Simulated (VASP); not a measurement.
AlHF2:

```
Al H F
1.0
     3.00379    0.00000    0.00000
    -1.50190    2.60136    0.00000
     0.00000    0.00000    5.34912
Al H F
1 1 2
Direct
  0.00000 0.00000 0.00000
  0.00000 0.00000 0.50000
  0.33333 0.66667 0.24830
  0.66667 0.33333 0.75170
```

The cell was generated, and may not be a known phase.

| Quantity | Value |
| --- | --- |
| Program | VASP 6.6.1 |
| Task | relaxation of cell and atoms |
| Functional | PBE |
| Potentials or basis | VASP PAW PBE potentials, release 64 (Al, H, F) |
| Cutoff | 600 eV |
| k mesh | 6 × 6 × 4 |
| Occupations | gaussian, width 0.1 eV |
| Spin | collinear spin |
| Starting moments | [0.0, 0.0, 1.0, 1.0] μB |

At the start: pressure 1.1 GPa; volume 10.45 Å³/atom.

Q: Where does the relaxation end?

A: Over 27 steps the energy falls by 1040.8 meV/atom and the volume is 8.88 Å³/atom (-15.1 %); space group P-3m1 (No. 164, to 0.1 Å) before and after; moment 0.00 μB per cell.

Step by step:
| step | energy change (eV) | largest force (eV/Å) | pressure (GPa) | volume (Å³) |
| --- | --- | --- | --- | --- |
| 1 | 0.0000 | 1.5477 | 1.14 | 41.80 |
| 2 | -0.2654 | 1.4757 | 2.03 | 42.24 |
| 3 | -1.4856 | 2.1668 | -4.90 | 43.44 |
| 4 | -2.8341 | 0.8658 | -3.51 | 45.28 |
| 5 | -3.0821 | 0.8958 | -4.84 | 44.88 |
| 6 | -3.6467 | 0.4500 | -9.95 | 42.72 |
| 7 | -3.6787 | 0.3333 | -10.84 | 42.09 |
| 8 | -3.6692 | 0.3912 | -10.41 | 42.41 |
| 9 | -3.8268 | 0.4955 | -2.76 | 38.90 |
| 10 | -3.8377 | 0.5266 | 0.01 | 37.91 |
| 11 | -3.8378 | 0.5295 | 0.28 | 37.82 |
| 12 | -3.8624 | 0.5461 | -0.29 | 37.73 |
| 13 | -3.9210 | 0.5238 | -1.98 | 37.47 |
| 14 | -3.9266 | 0.2156 | -4.99 | 36.92 |
| 15 | -3.9446 | 0.4043 | -3.60 | 37.19 |
| 16 | -3.9543 | 0.3948 | -3.49 | 37.09 |
| 17 | -3.9815 | 0.3566 | -3.17 | 36.81 |
| 18 | -4.0264 | 0.2356 | -2.56 | 36.25 |
| 19 | -4.0561 | 0.1772 | -1.29 | 35.14 |
| 20 | -4.0581 | 0.0583 | -1.62 | 35.40 |
| 21 | -4.0926 | 0.0376 | -0.77 | 35.25 |
| 22 | -4.1492 | 0.0331 | 2.09 | 34.79 |
| 23 | -4.1530 | 0.0607 | 3.18 | 34.62 |
| 24 | -4.1599 | 0.0125 | 1.67 | 35.02 |
| 25 | -4.1629 | 0.0481 | -0.17 | 35.52 |
| 26 | -4.1629 | 0.0451 | -0.08 | 35.50 |
| 27 | -4.1630 | 0.0364 | -0.03 | 35.51 |

Final structure:
```xyz
4
Lattice="3.4960 0.0000 0.0000 -1.7480 3.0277 0.0000 0.0000 0.0000 3.3544" Properties=species:S:1:pos:R:3 pbc="T T T"
Al    3.4960    0.0000    0.0000
H     3.4960    0.0000    1.6772
F     0.0000    2.0184    0.5083
F     1.7480    1.0092    2.8461
```

Caveat: the volume moved by over 15 % at a fixed basis, so the end points are rough.

The PBE cell relaxation behind this (4 atoms in its input) took 10 min of wall time on one MPI rank of Intel Xeon 8259CL. The command was `mpirun -np 1 vasp_std > vasp.out`. The host was shared with other jobs.
